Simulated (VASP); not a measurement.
# Ti9O20 (a cell with a defect) in VASP: notebook

The runs below take Ti9O20 (a cell with a defect) through single point, with PBEsol.

All numbers are computed with VASP 6.6.1; they aren't measurements. Logs are shortened: lines on timing, memory, paths and dates and some standing lists are left out, and cuts for length are marked.

## (1) The cell of the first run

The cell holds a defect, 29 atoms: a = 7.639 Å, b = 7.639 Å, c = 7.639 Å, α = 102.54°, β = 113.04°, γ = 113.04°.

## (2) Single point, PBEsol, collinear spin

The input, INCAR:

```
ALGO = Normal ; EDIFF = 1E-6
ENCUT = 520 ; GGA = PS
ISIF = 2 ; ISMEAR = 0
ISPIN = 2 ; LASPH = T
LCHARG = F ; LMAXMIX = 4
LORBIT = 11 ; LREAL = Auto
LUSENCCL = F ; LWAVE = F
MAGMOM = 0 0 0 0 0 0 0 0 0 0.333 0 0.333 0 0 0 0 0 0 0.333 0 0.333 0 0 0.333 0.333 0 0 0 0 ; NBANDS = 138
NELM = 150 ; PREC = Accurate
SIGMA = 0.02
```

The input, KPOINTS:

```
Automatic mesh
0
Gamma
  2 2 2
  0.5 0.5 0.5
```

The input, POSCAR:

```
Ti9O20
1.0
   -5.6531885842      1.8843961947     -4.7791519191
   -1.8843961947     -5.6531885842      4.7791519191
    1.8843961947      5.6531885842      4.7791519191
Ti O
9 20
Direct
   -0.0039001295     -0.0059310154     -0.0014296094
    0.8097888555      0.2049068147      0.6021420723
    0.5933374865      0.4020340152      0.1938868661
    0.1990765821      0.7995568814      0.4033284730
    0.6974761550      0.5580172364      0.6636077410
    0.3087752827      0.9420830318      0.8473351270
    0.1043222827      0.1658326809      0.4579225442
    0.9004640972      0.3500157771      0.0503674370
    0.4959478362      0.7361331492      0.2353207503
    0.7123737178      0.7577185279      0.8590162341
    0.3015070195      0.1635141949      0.0626759552
    0.0845627224      0.3558526832      0.6340072119
    0.9019388875      0.5565083049      0.2636079913
    0.4984484630      0.9649445359      0.4644237311
    0.6058543663      0.6106300566      0.4208124729
    0.1882604420      0.0136360340      0.6069902123
    0.9924828104      0.2036758257      0.2036211331
    0.8125036969      0.4158633146      0.8140256273
    0.4044213748      0.8534635347      0.0543554960
    0.6957138900      0.3311043886      0.4345848759
    0.3197034798      0.7669656119      0.6477346965
    0.0994213725      0.9378016383      0.2368254775
    0.9025251206      0.1425020706      0.8412312579
    0.4946878722      0.5397161575      0.0497901834
    0.4032259863      0.3465620174      0.5550080289
    1.0116386848      0.7909990127      0.7884145745
    0.7935528013      0.9780447925      0.3889465442
    0.5992186771      0.1973113875      0.9841689639
    0.2011445340      0.5901253395      0.1960789385
```

Potentials or basis: VASP PAW PBE potentials, release 64 (Ti_sv, O).

Started as:

```bash
cat potpaw_PBE.64/Ti_sv/POTCAR potpaw_PBE.64/O/POTCAR > POTCAR
mpirun -np 1 vasp_std > vasp.out
```

OUTCAR:

```text
EDIFF = 1E-6
   ENCUT = 520
   GGA = PS
   ISIF = 2
   ISMEAR = 0
   ISPIN = 2
   LASPH = T
   LORBIT = 11
   LREAL = Auto
   NELM = 150
   PREC = Accurate

 ion  position               nearest neighbor table
   1  0.996  0.994  0.999-  10 1.84  22 1.90  23 1.95  11 1.96  17 2.00  26 2.05
   2  0.810  0.205  0.602-  12 1.84  20 1.91  23 1.92  14 1.98  18 2.01  27 2.03
   3  0.593  0.402  0.194-  24 1.83  11 1.89  13 1.95  20 1.98  28 2.01  15 2.03   9 2.91
   4  0.199  0.800  0.403-  21 1.85  13 1.92  14 1.92  22 1.94  29 2.00  16 2.05
   5  0.697  0.558  0.664-  10 1.82  25 1.86  15 1.90  18 1.94  26 1.99  20 2.17
   6  0.309  0.942  0.847-  21 1.85  19 1.85  26 1.90  28 1.93  16 2.01  11 2.12
   7  0.104  0.166  0.458-  12 1.85  25 1.85  16 1.91  17 1.93  27 2.00  22 2.12
   8  0.900  0.350  0.050-  28 1.91  17 1.91  18 1.92  29 1.92  13 2.00  23 2.00
   9  0.496  0.736  0.235-  24 1.82  19 1.86  27 1.91  29 1.94  15 1.98  14 2.18   3 2.91
  10  0.712  0.758  0.859-   5 1.82   1 1.84
  11  0.302  0.164  0.063-   3 1.89   1 1.96   6 2.12
  12  0.085  0.356  0.634-   2 1.84   7 1.85
  13  0.902  0.557  0.264-   4 1.92   3 1.95   8 2.00
  14  0.498  0.965  0.464-   4 1.92   2 1.98   9 2.18
  15  0.606  0.611  0.421-   5 1.90   9 1.98   3 2.03
  16  0.188  0.014  0.607-   7 1.91   6 2.01   4 2.05
  17  0.992  0.204  0.204-   8 1.91   7 1.93   1 2.00
  18  0.813  0.416  0.814-   8 1.92   5 1.94   2 2.01
  19  0.404  0.853  0.054-   6 1.85   9 1.86
  20  0.696  0.331  0.435-   2 1.91   3 1.98   5 2.17
  21  0.320  0.767  0.648-   6 1.85   4 1.85
  22  0.099  0.938  0.237-   1 1.90   4 1.94   7 2.12
  23  0.903  0.143  0.841-   2 1.92   1 1.95   8 2.00
  24  0.495  0.540  0.050-   9 1.82   3 1.83
  25  0.403  0.347  0.555-   7 1.85   5 1.86
  26  0.012  0.791  0.788-   6 1.90   5 1.99   1 2.05
  27  0.794  0.978  0.389-   9 1.91   7 2.00   2 2.03
  28  0.599  0.197  0.984-   8 1.91   6 1.93   3 2.01
  29  0.201  0.590  0.196-   8 1.92   9 1.94   4 2.00

  LATTYP: Found a body centered tetragonal cell.
 ALAT       =     8.4272759759
 C/A-ratio  =     1.1342103742

  Lattice vectors:

 A1 = (   1.8843961947,   5.6531885842,  -4.7791519191)
 A2 = (  -1.8843961947,  -5.6531885842,  -4.7791519191)
 A3 = (  -5.6531885842,   1.8843961947,   4.7791519191)

Analysis of symmetry for initial positions (statically):
=====================================================================
 Subroutine PRICEL returns:
 Original cell was already a primitive cell.

 Routine SETGRP: Setting up the symmetry group for a
 body centered tetragonal supercell.

 Subroutine GETGRP returns: Found  1 space group operations
 (whereof  1 operations were pure point group operations)
 out of a pool of 16 trial point group operations.

The static configuration has the point symmetry C_1 .

Analysis of symmetry for dynamics (positions and initial velocities):
=====================================================================
 Subroutine PRICEL returns:
 Original cell was already a primitive cell.

 Routine SETGRP: Setting up the symmetry group for a
 body centered tetragonal supercell.

 Subroutine GETGRP returns: Found  1 space group operations
 (whereof  1 operations were pure point group operations)
 out of a pool of 16 trial point group operations.

The dynamic configuration has the point symmetry C_1 .

Analysis of structural, dynamic, and magnetic symmetry:
=====================================================================
 Subroutine PRICEL returns:
 Original cell was already a primitive cell.

 Routine SETGRP: Setting up the symmetry group for a
 body centered tetragonal supercell.

 Subroutine GETGRP returns: Found  1 space group operations
 (whereof  1 operations were pure point group operations)
 out of a pool of 16 trial point group operations.

The overall configuration has the point symmetry C_1 .

 Subroutine INISYM returns: Found  1 space group operations
 (whereof  1 operations are pure point group operations),
 and found     1 'primitive' translations

----------------------------------------------------------------------------------------

                                     Primitive cell

  volume of cell :     339.4105

  direct lattice vectors                    reciprocal lattice vectors
    -5.653188584  1.884396195 -4.779151919    -0.159202189  0.053067396  0.000000000
    -1.884396195 -5.653188584  4.779151919    -0.106134793 -0.053067396  0.104621073
     1.884396195  5.653188584  4.779151919    -0.053067396  0.106134793  0.104621073

[... 79 lines left out ...]
    -0.026533698  0.053067396  0.052310536     0.000000000 -0.000000000  0.500000000

  Length of vectors
     0.083906921  0.079098533  0.079098533

  Shift w.r.t. Gamma in fractional coordinates (k-lattice)
     0.500000000  0.500000000  0.500000000

 Subroutine IBZKPT returns following result:
 ===========================================

 Found      4 irreducible k-points:

 Following reciprocal coordinates:
            Coordinates               Weight
  0.250000  0.250000  0.250000      2.000000
 -0.250000  0.250000  0.250000      2.000000
  0.250000 -0.250000  0.250000      2.000000
 -0.250000 -0.250000  0.250000      2.000000
   k-points           NKPTS =      4   k-points in BZ     NKDIM =      4   number of bands    NBANDS=    138
   number of dos      NEDOS =    301   number of ions     NIONS =     29
   total plane-waves  NPLWV = 216000
   dimension x,y,z NGX =    60 NGY =   60 NGZ =   60
   dimension x,y,z NGXF=   120 NGYF=  120 NGZF=  120
   ions per type =               9  20
   NGX,Y,Z   is equivalent  to a cutoff of  13.06, 13.06, 13.06 a.u.
   NGXF,Y,Z  is equivalent  to a cutoff of  26.12, 26.12, 26.12 a.u.
 SYSTEM =  unknown system
   PREC   = accura    normal or accurate (medium, high low for compatibility)
   ISTART =      0    job   : 0-new  1-cont  2-samecut
   ICHARG =      2    charge: 1-file 2-atom 10-const
   ISPIN  =      2    spin polarized calculation?
   LNONCOLLINEAR =      F non collinear calculations
   LSORBIT =      F    spin-orbit coupling
   LASPH  =      T    aspherical Exc in radial PAW
   ENCUT  =  520.0 eV  38.22 Ry    6.18 a.u.  14.20 14.20 14.20*2*pi/ulx,y,z
   NELM   =    150;   NELMIN=  2; NELMDL= -5     # of ELM steps
   EDIFF  = 0.1E-05   stopping-criterion for ELM
   LREAL  =      T    real-space projection
   EDIFFG = 0.1E-04   stopping-criterion for IOM
   NSW    =      0    number of steps for IOM
[... 5 lines left out ...]
   TEBEG  =    0.0;   TEEND  =   0.0 temperature during run
   PSTRESS=    0.0 pullay stress
   NELECT =     228.0000    total number of electrons
   NUPDOWN=      -1.0000    fix difference up-down
   EMIN   =  10.00;   EMAX   =-10.00  energy-range for DOS
   EFERMI =   0.00;   METHOD = LEGACY
   ISMEAR =     0;   SIGMA  =   0.02  broadening in eV -4-tet -1-fermi 0-gaus
   EFERMI_NEDOS =   21; number of points for ismear=-14 and -15
   IALGO  =     38    algorithm
   IMIX   =      4    mixing-type and parameters
     AMIX     =   0.40;   BMIX     =  1.00
     AMIX_MAG =   1.60;   BMIX_MAG =  1.00
  volume/ion in A,a.u.               =      11.70        78.98
  Fermi-wavevector in a.u.,A,eV,Ry     =   1.433765  2.709423 27.969259  2.055683
  Thomas-Fermi vector in A             =   2.553247
   LORBIT       =     11    0 simple, 1 ext, 2 COOP (PROOUT), +10 PAW based schemes
   GGA     = PS    functional components
   LHFCALC =     F    Hartree Fock is set to
   AEXX    =    0.0000 exact exchange contribution
   IVDW    =     0    specifies the selected vdW correction
   LEPSILON=     F    determine dielectric tensor
   LRPA    =     F    only Hartree local field effects (RPA)
 spin polarized calculation
 Gauss-broadening in eV      SIGMA  =   0.02
  energy-cutoff  :      520.00
  volume of cell :      339.41
 maximum number of plane-waves:      9168
 NGX is ok and might be reduce to    60

 number of electron     228.0000011 magnetization       4.0002787

 Free energy of the ion-electron system (eV)
  ---------------------------------------------------
  ext. energy  EPLUGINS =         0.00000000
  ---------------------------------------------------
  free energy    TOTEN  =      -257.05169848 eV

  energy without entropy =     -257.04833495  energy(sigma->0) =     -257.05001671

 E-fermi :   2.3828     XC(G=0): -10.7456

 val. band max:        2.3780424254   @ k =   0.2500  -0.2500   0.2500
 cond. band min:       2.3844161516   @ k =  -0.2500  -0.2500   0.2500
 fundamental gap:      0.0063737262
 Fermi energy:         2.3828406549

 spin component 1

 k-point     1 :       0.2500    0.2500    0.2500
  band No.  band energies     occupation
      1     -53.5781      1.00000
      2     -53.3656      1.00000
      3     -53.3454      1.00000
      4     -53.3395      1.00000
      5     -53.3195      1.00000
      6     -53.2343      1.00000
[... 505 lines left out ...]
    125       6.1163      0.00000
    126       6.1470      0.00000
 Fermi energy:         2.3828406549

 spin component 2

 k-point     1 :       0.2500    0.2500    0.2500
  band No.  band energies     occupation
      1     -53.5993      1.00000
      2     -53.4148      1.00000
      3     -53.3888      1.00000
      4     -53.3791      1.00000
      5     -53.3557      1.00000
      6     -53.2903      1.00000
[... 505 lines left out ...]
    125       6.1310      0.00000
    126       6.1557      0.00000
 [bands above 126 left out]

------------------------ aborting loop because EDIFF is reached ----------------------------------------

  FORCE on cell =-STRESS in cart. coord.  units (eV):
  Direction    XX          YY          ZZ          XY          YZ          ZX
  --------------------------------------------------------------------------------------
  -------------------------------------------------------------------------------------
  Total        5.6289796      5.7584061      1.1119199      0.0452549     -0.6288474     -0.6596366
  in kB       26.5714336     27.1823875      5.2487856      0.2136244     -2.9684556     -3.1137952
  external PRESSURE =      19.6675355 kB  Pullay stress =       0.0000000 kB

 VOLUME and BASIS-vectors are now :
 -----------------------------------------------------------------------------
  energy-cutoff  :      520.00
  volume of cell :      339.41
      direct lattice vectors                 reciprocal lattice vectors
    -5.653188584  1.884396195 -4.779151919    -0.159202189  0.053067396  0.000000000
    -1.884396195 -5.653188584  4.779151919    -0.106134793 -0.053067396  0.104621073
     1.884396195  5.653188584  4.779151919    -0.053067396  0.106134793  0.104621073

 POSITION                                       TOTAL-FORCE (eV/Angst)
 -----------------------------------------------------------------------------------
     -5.62266      1.90249      4.76261        -0.048533     -0.026268      0.002473
     -3.82934      3.77161     -0.01309         0.052206      0.006543      0.016905
     -3.74648     -0.05861      0.01235        -0.029701      0.064952     -0.009541
     -1.87207     -1.86481      4.79735         0.006235     -0.041301     -0.014741
     -3.74399      1.91124      2.50499        -0.022938      0.003546     -0.054608
     -1.92411      0.04623      7.07622        -0.007270     -0.026881      0.041078
[... 21 lines left out ...]
     -1.90474      5.57742      2.78272         0.012981      0.001015     -0.016091
     -1.87965     -1.84858      2.79609        -0.013332      0.004169     -0.013781
 -----------------------------------------------------------------------------------
    total drift:                               -0.008593     -0.010459     -0.000450

  FREE ENERGIE OF THE ION-ELECTRON SYSTEM (eV)
  ---------------------------------------------------
  free  energy   TOTEN  =      -257.0516984826 eV

  energy  without entropy=     -257.0483349466  energy(sigma->0) =     -257.05001671

 total charge

# of ion       s       p       d       tot
------------------------------------------
    1        2.232   6.311   1.817  10.360
    2        2.233   6.313   1.821  10.367
    3        2.233   6.312   1.823  10.367
    4        2.233   6.312   1.815  10.360
    5        2.242   6.321   1.842  10.405
    6        2.240   6.322   1.828  10.390
[... 21 lines left out ...]
   28        1.570   3.477   0.000   5.047
   29        1.570   3.471   0.000   5.041
--------------------------------------------------
tot         51.668 125.409  16.403 193.481

 magnetization (x)

# of ion       s       p       d       tot
------------------------------------------
    1       -0.001   0.000  -0.035  -0.037
    2       -0.002  -0.001  -0.052  -0.055
    3       -0.002  -0.000  -0.038  -0.040
    4       -0.002  -0.000  -0.052  -0.054
    5       -0.002  -0.002  -0.056  -0.060
    6       -0.002  -0.001  -0.061  -0.065
[... 21 lines left out ...]
   28        0.002   0.087   0.000   0.088
   29        0.002   0.103   0.000   0.105
--------------------------------------------------
tot          0.040   3.693  -0.432   3.302
```

It took 3 min on 1 × NVIDIA H100 80GB with 1 thread of AMD EPYC 7R13 (Zen 3), shared host; peak memory 1.6 GiB.

Results:

```
Free energy                                           : -257.0517 eV
Pressure                                              : 2.0 GPa
Largest force                                         : 0.116 eV/Å
Band gap on the k mesh                                : zero (filled and empty bands overlap)
Net moment                                            : 4.00 μB per cell
Site moments                                          : Ti -0.04, -0.06, -0.05, -0.07, -0.02 (each value once); O +0.12, +0.20, +0.18, +0.07, +0.35, +0.16, +0.23, +0.11, +0.38, +0.32, +0.22, +0.19, +0.08, +0.37, +0.09, +0.10 (each value once) μB
Valence electrons inside the program's atomic spheres : Ti 10.36, 10.37, 10.40, 10.39, 10.34 (each value once); O 4.99, 5.01, 4.97, 5.04, 5.02, 5.00, 5.05, 4.96 (each value once)
```

Forces in eV/Å, atoms in the order of the input:
```
Ti  -0.049 -0.026  0.002
Ti   0.052  0.007  0.017
Ti  -0.030  0.065 -0.010
Ti   0.006 -0.041 -0.015
Ti  -0.023  0.004 -0.055
Ti  -0.007 -0.027  0.041
Ti   0.036 -0.009 -0.033
Ti   0.009 -0.009  0.015
Ti  -0.001  0.018  0.049
O    0.085  0.002  0.076
O    0.009 -0.001  0.008
O   -0.086 -0.011  0.045
O    0.015  0.011  0.020
O   -0.007  0.003  0.017
O    0.006 -0.023  0.022
O    0.001  0.018  0.020
O    0.000  0.013  0.011
O   -0.003 -0.005  0.015
O    0.002  0.008  0.004
O    0.004 -0.007 -0.008
O   -0.015  0.076 -0.057
O   -0.001  0.007 -0.006
O   -0.005  0.007 -0.031
O   -0.001 -0.093 -0.069
O   -0.001  0.006 -0.008
O    0.026  0.000 -0.023
O   -0.022  0.001 -0.019
O    0.013  0.001 -0.016
O   -0.013  0.004 -0.014
```

Caveat: the k points lie up to 0.50 Å⁻¹ apart; the PAW data sets were made with another functional, which shifts forces and pressure a little; semilocal functionals often make such compounds metallic where correlation or magnetic order opens a gap, which also shifts bond lengths.

[end of part 1 of 2]
